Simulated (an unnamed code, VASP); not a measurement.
**One calculation of SnSe, two programs**

Contents of INCAR:

```
PREC = Accurate
ENCUT = 400
EDIFF = 1E-6
ISMEAR = 0
SIGMA = 0.1
LREAL = F
LASPH = T
NELM = 120
ALGO = Normal
ISIF = 2
LWAVE = F
LCHARG = F
LDIPOL = T
IDIPOL = 3
DIPOL = 0.5 0.5 0.515
GGA = PE
NBANDS = 17
GGA_COMPAT = F
NELMDL = -8
```

KPOINTS

```
regular mesh
0
Gamma
  6 6 1
```

File POSCAR:

```
SnSe
1.0
    4.1135380000      0.0000000000      0.0000000000
   -2.0567690000      3.5624280000      0.0000000000
    0.0000000000      0.0000000000     18.0000000000
Sn Se
1 1
Direct
    0.3333333300      0.6666666700      0.5000000000
    0.6666666700      0.3333333300      0.5297562200
```

Input for the unnamed code:

```yaml
crystal:
  lattice:
    - [4.113538, 0.0, 0.0]
    - [-2.056769, 3.562428, 0.0]
    - [0.0, 0.0, 18.0]
  atoms:
    - { symbol: Sn, position: [0.33333333, 0.66666667, 0.5] }
    - { symbol: Se, position: [0.66666667, 0.33333333, 0.52975622] }
  periodic: [true, true, false]
basis:
  ecutwfc: 420
kpoints:
  mp_grid: { grid: [6, 6, 1] }
hamiltonian:
  xc: pbe
scf:
  occupations: { method: gaussian, width: 0.1 }
output:
  forces: true
  stress: true
  eigenvalues: true
```

Alike in both runs: task single point; functional PBE; k mesh 6 × 6 × 1; occupations gaussian, width 0.1 eV; no spin polarisation.

|  | VASP | unnamed code |
| --- | --- | --- |
| version | VASP 6.6.1 | unnamed code |
| potentials or method | VASP PAW PBE potentials, release 64 (Sn_d, Se) | scalar-relativistic, plane waves, PAW |
| plane-wave cutoff (eV) | 400 | 420 |
| valence electrons in the cell | 20 | 30 |

VASP gave:

| Item | Value |
| --- | --- |
| gap on the k mesh at the Fermi level (eV) | 0.23 |
| least direct gap on the mesh (eV) | 1.05 |
| rms of the force components (eV/Å) | 1.674 |

What did the unnamed code give for the same quantities?

gap on the k mesh at the Fermi level (eV): 0.25; least direct gap on the mesh (eV): 1.07; rms of the force components (eV/Å): 1.685.

Atom by atom the forces differ by 0.011 eV/Å (rms over components). With one functional, cell and mesh, what is left measures potentials, basis and numerics. VASP's potentials hold 20 valence electrons a cell and the unnamed code's 30, so a difference there can come from the potentials and not from the codes. The unnamed code's warnings: slab cell height set.

Run times:

- unnamed code: 1.8 s of wall time on 4 threads of an Intel Xeon Platinum 8488C (Sapphire Rapids), started by `dft run input.yaml --threads 4 --pin off --max-ram 11264MiB --backend cpu --events-out ev --progress --plain --runs-dir out`.

Each time is that of a single run on a shared host, so it is rough. A run may also have computed things that aren't shown. The unnamed code was a development build.
